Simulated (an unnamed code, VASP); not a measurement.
## SrCaTe2: VASP beside the unnamed code

POSCAR

```
SrCaTe2
1.0
    2.3583248650      1.3615794958      7.7072304240
   -2.3583248650      1.3615794958      7.7072304240
    0.0000000000     -2.7231589912      7.7072304241
Ca Sr Te
1 1 2
Direct
    1.0000000000      0.0000000000      0.0000000000
    0.5000000000      0.5000000000      0.5000000000
    0.2542541293      0.2542541293      0.2542541293
    0.7457458707      0.7457458707      0.7457458707
```

Contents of INCAR.step1:

```
SYSTEM = SrCaTe2
ALGO = Normal ; EDIFF = 1E-4
ENCUT = 520 ; GGA = PE
ISMEAR = 0 ; LASPH = .True.
LCHARG = .False. ; LREAL = .False.
LWAVE = .True. ; NBANDS = 24
NELM = 80 ; PREC = Accurate
SIGMA = 0.01
```

The input INCAR.step2:

```
SYSTEM = SrCaTe2
ALGO = Normal ; EDIFF = 1E-6
ENCUT = 520 ; ISIF = 2
ISMEAR = 0 ; ISTART = 1
LASPH = .True. ; LCHARG = .False.
LMIXTAU = .True. ; LREAL = .False.
LWAVE = .False. ; METAGGA = R2SCAN
NBANDS = 24 ; NELM = 80
PREC = Accurate ; SIGMA = 0.01
```

KPOINTS

```
k-points
0
Gamma
  6 6 6
  0 0 0
```

Input for the unnamed code:

```yaml
crystal:
  lattice:
    - [2.358324865, 1.3615794958, 7.707230424]
    - [-2.358324865, 1.3615794958, 7.707230424]
    - [0.0, -2.7231589912, 7.7072304241]
  atoms:
    - { symbol: Ca, position: [1.0, 0.0, 0.0] }
    - { symbol: Sr, position: [0.5, 0.5, 0.5] }
    - { symbol: Te, position: [0.2542541293, 0.2542541293, 0.2542541293] }
    - { symbol: Te, position: [0.7457458707, 0.7457458707, 0.7457458707] }
kpoints:
  mp_grid: { grid: [6, 6, 6] }
hamiltonian:
  xc: r2scan
scf:
  occupations: { method: fixed }
  n_extra_bands: 5
output:
  forces: true
  stress: true
  eigenvalues: true
```

Alike in both runs: task single point; functional r2SCAN; k mesh 6 × 6 × 6; no spin polarisation.

|  | VASP | unnamed code |
| --- | --- | --- |
| version | VASP 6.6.1 | unnamed code |
| potentials or method | VASP PAW PBE potentials, release 64 (Ca_sv, Sr_sv, Te) | plane waves, PAW |
| plane-wave cutoff (eV) | 520 | 500 |
| occupations | gaussian, width 0.01 eV | fixed |
| valence electrons in the cell | 32 | 52 |

The unnamed code gave:

* gap on the k mesh at the Fermi level (eV): 2.19
* pressure (GPa): -1.9
* rms of the force components (eV/Å): 0.007

Q: What did VASP give for the same quantities?

A: gap on the k mesh at the Fermi level (eV): 2.17; pressure (GPa): -1.8; rms of the force components (eV/Å): 0.008.

VASP's potentials were made for PBE, not for r2SCAN. Atom by atom the forces differ by 0.002 eV/Å (rms over components). VASP's potentials hold 32 valence electrons a cell and the unnamed code's 52, so a difference there can come from the potentials and not from the codes.

Spin-orbit coupling is off throughout.

How long it took:

|  | VASP | unnamed code |
| --- | --- | --- |
| wall time | not given | 10 s |
| run on | 1 core | 2 threads |
| processor | AMD EPYC 9R45 (Zen 5) | Arm Neoverse V1 |
| launch command | `mpirun -np 1 vasp_std > vasp.out` | `dft run input.yaml --threads 2 --pin off --max-ram 2764MiB --backend cpu --events-out ev --progress --plain --runs-dir out` |

Each time is that of a single run on a host shared with other jobs, which can slow it. A time includes anything else that the run computed. The unnamed code was a development build.
